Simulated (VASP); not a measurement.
Runs of VASP 6.6.1 on Al. The structure is that of space group Fm-3m (No. 225), or close to it. The cells are those of the table. 

| cell | gap on the mesh (eV) | pressure (GPa) |
| --- | --- | --- |
| a = 2.898, b = 2.898, c = 2.934 Å, angles 59.6, 59.6, 60.8°, 1 atom | none | -5.0 |
| a = 2.934 Å, angles 60.0°, 1 atom | none | (a) |
| a = 2.863, b = 2.863, c = 2.791 Å, angles 60.8, 60.8, 58.3°, 1 atom | none | 0.3 |
| a = 2.827, b = 2.827, c = 2.791 Å, angles 60.4, 60.4, 59.2°, 1 atom | none | 2.3 |

Alike in all rows: task single point; level PBEsol; potentials or basis VASP PAW PBE potentials, release 64 (Al); no spin polarisation; k mesh 20 × 20 × 20; cutoff (eV) 500; smearing gaussian 0.15 eV.

Question: Fill in the values left out.

Answer: (a) -6.4.

Caveats: the PAW data sets were made with another functional, which shifts forces and pressure a little; the cell stands under tension (at least some runs).

A gap of «none» marks levels without a gap at the run's occupations.

Timing: 4 timed runs behind this (PBEsol single point) needed 14 to 45 s of wall time each, on one MPI rank of Intel Xeon (Emerald Rapids) or Intel Xeon 8481C. Launch command: `mpirun -np 1 vasp_std > vasp.out`. The hosts were shared with other jobs.
